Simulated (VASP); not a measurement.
# InP (Fm-3m) in VASP: further runs, part 2 of 2

VASP 6.6.1. The steps go on from the part before.

## 4. Elastic constants, PBE

This run uses another cell than the first one, of 19.49 Å³/atom, 1.157 times its volume.

INCAR

```
SYSTEM = InP
ALGO     = Normal         ! electronic algorithm
EDIFF    = 1E-8           ! SCF threshold, eV
ENCUT    = 600            ! plane-wave cutoff, eV
GGA      = PE             ! functional
IBRION   = 6              ! ionic algorithm
ISIF     = 3              ! what is computed and relaxed
ISMEAR   = -1             ! smearing method
LASPH    = .True.         ! aspherical terms in the spheres
LCHARG   = .False.        ! write CHGCAR
LREAL    = .False.        ! projectors in reciprocal space
LWAVE    = .False.        ! write WAVECAR
NBANDS   = 16             ! bands
NELM     = 100            ! most SCF steps
NFREE    = 2            
NSW      = 1              ! ionic steps
POTIM    = 0.015          ! step
PREC     = Accurate       ! precision mode
SIGMA    = 0.15           ! smearing width, eV
```

KPOINTS

```
k-points
0
Gamma
  14 14 14
  0 0 0
```

POSCAR

```
InP
1.0
    0.0000000000      2.6913575208      2.6913575208
    2.6913575208      0.0000000000      2.6913575208
    2.6913575208      2.6913575208      0.0000000000
In P
1 1
Direct
    0.0000000000      0.0000000000      0.0000000000
    0.5000000000      0.5000000000      0.5000000000
```

The run is started by

```console
> cat potpaw_PBE.64/In_d/POTCAR potpaw_PBE.64/P/POTCAR > POTCAR
> mpirun -np 1 vasp_std > vasp.out
```

It took 32 min on 1 thread of Intel Xeon 6975P-C (Granite Rapids), shared host; peak memory 0.93 GiB.

Results (log left out):

```
Elastic constants C11, C12, C44                         : 218, 56, 32 GPa
Voigt bulk modulus                                      : 110 GPa
Highest phonon frequency at Γ, LO-TO splitting left out : 200 cm⁻¹
```

Phonon frequencies in cm⁻¹ (negative: imaginary):
```tsv
q point	frequencies
(0.000, 0.000, 0.000)	0 0 0 200 200 200
```

Elastic tensor in Voigt notation (GPa, in the Cartesian axes of the cell as first typed):
```
218  56  56   0   0   0
 56 218  56   0   0   0
 56  56 218   0   0   0
  0   0   0  32   0   0
  0   0   0   0  32   0
  0   0   0   0   0  32
```

Clamped-ion elastic tensor (GPa):
```
218  56  56   0   0   0
 56 218  56   0   0   0
 56  56 218   0   0   0
  0   0   0  32   0   0
  0   0   0   0  32   0
  0   0   0   0   0  32
```

Pressure term: the cell is under a pressure of 8.0 GPa, the mean of the first three numbers on OUTCAR's first "in kB" line. By the convention of its IBRION = 6 tables, VASP leaves the pressure out of the nine constants of the upper-left block (C11, C12, …, C33). The slopes of stress against strain, which give the moduli and decide stability, include it. So 8.0 GPa was added to those nine, and the others, such as C44, are unchanged. That makes C11 218 GPa in place of 210, and the Voigt bulk modulus 110 GPa in place of 102.

Caveat: the cell is under stress, which shifts elastic constants; spin-orbit coupling is left out, which moves the levels of the heavy elements.

## 5. Vibrations by perturbation theory, PBE

This run uses another cell than the first one, of 21.61 Å³/atom, 1.283 times its volume.

INCAR

```
SYSTEM = InP
PREC = Accurate
ENCUT = 500
EDIFF = 1E-8
ISMEAR = -1
SIGMA = 0.15
LREAL = .FALSE.
LASPH = .TRUE.
NELM = 120
ALGO = Normal
ISIF = 2
LWAVE = .FALSE.
LCHARG = .TRUE.
GGA = PE
IBRION = 8
NSW = 1
GGA_COMPAT = .FALSE.
```

KPOINTS

```
regular mesh
0
G
  14 14 14
  0 0 0
```

POSCAR

```
InP
1.0
    0.0000000000      2.7853832156      2.7853832156
    2.7853832156      0.0000000000      2.7853832156
    2.7853832156      2.7853832156      0.0000000000
In P
1 1
Direct
    0.0000000000      0.0000000000      0.0000000000
    0.5000000000      0.5000000000      0.5000000000
```

Potentials or basis: VASP PAW PBE potentials, release 64 (In_d, P).

The run is started by

```console
> cat potpaw_PBE.64/In_d/POTCAR potpaw_PBE.64/P/POTCAR > POTCAR
> mpirun -np 1 vasp_std > vasp.out
```

OUTCAR:

```text
SYSTEM = InP
   PREC = Accurate
   ENCUT = 500
   EDIFF = 1E-8
   ISMEAR = -1
   LREAL = .FALSE.
   LASPH = .TRUE.
   NELM = 120
   ISIF = 2
   GGA = PE
   IBRION = 8
   NSW = 1

 ion  position               nearest neighbor table
   1  0.000  0.000  0.000-   2 2.79   2 2.79   2 2.79   2 2.79   2 2.79   2 2.79
   2  0.500  0.500  0.500-   1 2.79   1 2.79   1 2.79   1 2.79   1 2.79   1 2.79

  LATTYP: Found a face centered cubic cell.
 ALAT       =     5.5707664312

  Lattice vectors:

 A1 = (   0.0000000000,   2.7853832156,   2.7853832156)
 A2 = (   2.7853832156,   0.0000000000,   2.7853832156)
 A3 = (   2.7853832156,   2.7853832156,   0.0000000000)

Analysis of symmetry for initial positions (statically):
=====================================================================
 Subroutine PRICEL returns:
 Original cell was already a primitive cell.

 Routine SETGRP: Setting up the symmetry group for a
 face centered cubic supercell.
[... 612 lines left out ...]

 INTERNAL STRAIN TENSOR  FOR ION    2  DIRECTION 1   (eV/Angst):
 -----------------------------------------------------------------------------
    -0.04524 -0.00000  0.00000
     0.00000  0.03067  0.00000
     0.00000  0.00000  0.03067

 INTERNAL STRAIN TENSOR FOR ION    2 for displacements in x,y,z  (eV/Angst):
          X           Y           Z          XY          YZ          ZX
  --------------------------------------------------------------------------------
  x     0.00000     0.00000     0.00000     0.00000     0.00000     0.00000
  y     0.00000     0.00000     0.00000     0.00000     0.00000     0.00000
  z     0.00000     0.00000     0.00000     0.00000     0.00000     0.00000

 SECOND DERIVATIVES (NOT SYMMETRIZED)
 ------------------------------------
               1X          1Y          1Z          2X          2Y          2Z
  1X    -1.802656    0.000000    0.000000    1.802656    0.000000    0.000000
  1Y     0.000000   -1.802656    0.000000    0.000000    1.802656    0.000000
  1Z     0.000000    0.000000   -1.802656    0.000000    0.000000    1.802656
  2X     1.782784    0.000000    0.000000   -1.782784    0.000000    0.000000
  2Y     0.000000    1.782784    0.000000    0.000000   -1.782784    0.000000
  2Z     0.000000    0.000000    1.782784    0.000000    0.000000   -1.782784

 Eigenvectors and eigenvalues of the dynamical matrix
 ----------------------------------------------------

   1 f  =    4.231334 THz    26.586253 2PiTHz  141.142096 cm-1    17.499382 meV
             X         Y         Z           dx          dy          dz
      0.000000  0.000000  0.000000     0.462941    0.000000   -0.000000
      2.785383  2.785383  2.785383    -0.886389    0.000000   -0.000000
[... 21 lines left out ...]
   6 f/i=    0.009623 THz     0.060465 2PiTHz    0.320998 cm-1     0.039799 meV
             X         Y         Z           dx          dy          dz
      0.000000  0.000000  0.000000     0.351286   -0.648087    0.492207
      2.785383  2.785383  2.785383     0.183469   -0.338481    0.257068

--------------------------------------------------------------------------------------------------------

 ELASTIC MODULI CONTR FROM IONIC RELAXATION (kBar)
 Direction    XX          YY          ZZ          XY          YZ          ZX
 --------------------------------------------------------------------------------
 XX           0.0000      0.0000      0.0000      0.0000      0.0000      0.0000
 YY           0.0000      0.0000      0.0000      0.0000      0.0000      0.0000
 ZZ           0.0000      0.0000      0.0000      0.0000      0.0000      0.0000
 XY           0.0000      0.0000      0.0000      0.0000      0.0000      0.0000
 YZ           0.0000      0.0000      0.0000      0.0000      0.0000      0.0000
 ZX           0.0000      0.0000      0.0000      0.0000      0.0000      0.0000
 --------------------------------------------------------------------------------
```

It took 6.3 min on 1 thread of Intel Xeon Platinum 8375C at 2.90GHz (Ice Lake), shared host; peak memory 0.41 GiB.

Results:

```yaml
Highest_phonon_frequency_at_Γ_LO-TO_splitting_left_out: 141 cm⁻¹
```

Phonon frequencies in cm⁻¹ (negative: imaginary):
| q point | frequencies |
| --- | --- |
| (0.000, 0.000, 0.000) | 0 0 0 141 141 141 |

Caveat: the cell wasn't relaxed at this level first, which shifts response properties; spin-orbit coupling is left out, which moves the levels of the heavy elements.

## 6. Vibrations by perturbation theory, PBE

This run uses another cell than the first one, of 18.85 Å³/atom, 1.119 times its volume.

INCAR

```
SYSTEM = InP
PREC = Accurate
ENCUT = 520
EDIFF = 1E-8
ISMEAR = -1
SIGMA = 0.15
LREAL = .False.
LASPH = .True.
NELM = 60
ALGO = Normal
ISIF = 2
LWAVE = .False.
LCHARG = .False.
GGA = PE
IBRION = 8
NSW = 1
```

KPOINTS

```
regular mesh
0
Gamma
  14 14 14
  0 0 0
```

POSCAR

```
InP
1.0
    0.0000000000      2.6611719550      2.6611719550
    2.6611719550      0.0000000000      2.6611719550
    2.6611719550      2.6611719550      0.0000000000
In P
1 1
Direct
    0.0000000000      0.0000000000      0.0000000000
    0.5000000000      0.5000000000      0.5000000000
```

Potentials or basis: VASP PAW PBE potentials, release 64 (In_d, P).

The run is started by

```console
> cat potpaw_PBE.64/In_d/POTCAR potpaw_PBE.64/P/POTCAR > POTCAR
> mpirun -np 1 vasp_std > vasp.out
```

OUTCAR:

```text
SYSTEM = InP
   PREC = Accurate
   ENCUT = 520
   EDIFF = 1E-8
   ISMEAR = -1
   LREAL = .False.
   LASPH = .True.
   NELM = 60
   ISIF = 2
   GGA = PE
   IBRION = 8
   NSW = 1

 ion  position               nearest neighbor table
   1  0.000  0.000  0.000-   2 2.66   2 2.66   2 2.66   2 2.66   2 2.66   2 2.66
   2  0.500  0.500  0.500-   1 2.66   1 2.66   1 2.66   1 2.66   1 2.66   1 2.66

  LATTYP: Found a face centered cubic cell.
 ALAT       =     5.3223439100

  Lattice vectors:
[... 639 lines left out ...]
               1X          1Y          1Z          2X          2Y          2Z
  1X    -4.310190    0.000000    0.000000    4.310190    0.000000    0.000000
  1Y     0.000000   -4.310190    0.000000    0.000000    4.310190    0.000000
  1Z     0.000000    0.000000   -4.310190    0.000000    0.000000    4.310190
  2X     4.316623    0.000000    0.000000   -4.316623    0.000000    0.000000
  2Y     0.000000    4.316623    0.000000    0.000000   -4.316623    0.000000
  2Z     0.000000    0.000000    4.316623    0.000000    0.000000   -4.316623

 Eigenvectors and eigenvalues of the dynamical matrix
 ----------------------------------------------------

   1 f  =    6.575313 THz    41.313912 2PiTHz  219.328842 cm-1    27.193298 meV
             X         Y         Z           dx          dy          dz
      0.000000  0.000000  0.000000     0.325731    0.325731   -0.000000
      2.661172  2.661172  2.661172    -0.627614   -0.627614   -0.000000
[... 21 lines left out ...]
   6 f/i=    0.002005 THz     0.012597 2PiTHz    0.066876 cm-1     0.008292 meV
             X         Y         Z           dx          dy          dz
      0.000000  0.000000  0.000000    -0.004486   -0.136032    0.877083
      2.661172  2.661172  2.661172    -0.002328   -0.070600    0.455205

--------------------------------------------------------------------------------------------------------

 ELASTIC MODULI CONTR FROM IONIC RELAXATION (kBar)
 Direction    XX          YY          ZZ          XY          YZ          ZX
 --------------------------------------------------------------------------------
 XX           0.0000      0.0000      0.0000      0.0000      0.0000      0.0000
 YY           0.0000      0.0000      0.0000      0.0000      0.0000      0.0000
 ZZ           0.0000      0.0000      0.0000      0.0000      0.0000      0.0000
 XY           0.0000      0.0000      0.0000      0.0000      0.0000      0.0000
 YZ           0.0000      0.0000      0.0000      0.0000      0.0000      0.0000
 ZX           0.0000      0.0000      0.0000      0.0000      0.0000      0.0000
 --------------------------------------------------------------------------------
```

Wall time 3.4 min (1 thread of Intel Xeon 6975P-C (Granite Rapids), shared host); peak memory 0.38 GiB.

What came out:

| Quantity | Value |
| --- | --- |
| Highest phonon frequency at Γ, LO-TO splitting left out | 219 cm⁻¹ |

Phonon frequencies in cm⁻¹ (negative: imaginary):
| q point | frequencies |
| --- | --- |
| (0.000, 0.000, 0.000) | 0 0 0 219 219 219 |

Caveat: the cell wasn't relaxed at this level first, which shifts response properties; spin-orbit coupling is left out, which moves the levels of the heavy elements.
